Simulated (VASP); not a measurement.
Write the native input for VASP 6.6.1 that does the following.

- Task: relaxation of cell and atoms
- Functional: PBE
- Potentials or basis: VASP PAW PBE potentials, release 64 (Zn, Sn_d, O_h)
- Cutoff: 1340 eV
- k mesh: 4 × 4 × 4
- Occupations: gaussian, width 0.1 eV
- Spin: no spin polarisation
- Dipole correction: no
- Further INCAR settings: ALGO = Normal; EDIFF = 1e-07; IBRION = 2; EDIFFG = -0.04; NSW = 90; ISIF = 3

The structure of Zn3SnO lies in POSCAR:

```
Zn3SnO
1.0
    4.0899745100      0.0000000000      0.0000000000
    0.0000000000      4.0899745100      0.0000000000
    0.0000000000      0.0000000000      4.0899745100
Zn Sn O
3 1 1
Direct
    0.0000000000      0.5000000000      0.5000000000
    0.5000000000      0.0000000000      0.5000000000
    0.5000000000      0.5000000000      0.0000000000
    0.5000000000      0.5000000000      0.5000000000
    0.0000000000      0.0000000000      0.0000000000
```

The cell was generated, and may not be a known phase.

The input as run:

INCAR

```
PREC     = Accurate       # precision mode
ENCUT    = 1340           # plane-wave cutoff, eV
EDIFF    = 1E-7           # SCF threshold, eV
ISMEAR   = 0              # smearing method
SIGMA    = 0.1            # smearing width, eV
LREAL    = F              # projectors in reciprocal space
LASPH    = T              # aspherical terms in the spheres
NELM     = 120            # most SCF steps
ALGO     = Normal         # electronic algorithm
ISIF     = 3              # what is computed and relaxed
LWAVE    = F              # write WAVECAR
LCHARG   = F              # write CHGCAR
GGA      = PE             # functional
IBRION   = 2              # ionic algorithm
NSW      = 90             # ionic steps
EDIFFG   = -0.04          # ionic threshold
GGA_COMPAT= F            
NELMIN   = 4
```

KPOINTS

```
regular mesh
0
Gamma
  4 4 4
```

Potentials or basis: VASP PAW PBE potentials, release 64 (Zn, Sn_d, O_h).

The run is started by

```sh
$ cat potpaw_PBE.64/Zn/POTCAR potpaw_PBE.64/Sn_d/POTCAR potpaw_PBE.64/O_h/POTCAR > POTCAR
$ mpirun -np 1 vasp_std > vasp.out
```

It gave:

```json
{"Relaxed volume": "26.47 Å³/atom", "Relaxed cell": "a = 5.096 Å, b = 5.096 Å, c = 5.096 Å, α = 90.00°, β = 90.00°, γ = 90.00°", "Space group after relaxing (to 0.1 Å)": "Pm-3m (No. 221)", "Energy gained by relaxing": "1910.4 meV/atom", "Ionic steps": "5", "Pressure after relaxing": "-0.1 GPa", "Band gap on the k mesh": "zero (bands 28 and 29 overlap by 0.22 eV)"}
```

Caveat: the k points lie up to 0.31 Å⁻¹ apart in the final cell; the volume moved by over 15 % at a fixed basis, so the end points are rough; semilocal functionals underestimate gaps, and a narrow one can read as zero; spin-orbit coupling is left out, which moves the levels of the heavy elements.

It took 11 min on 1 thread of AMD EPYC 7R43 64-Core Processor (Zen 3), with other jobs on the host, peak memory 0.4 GiB.
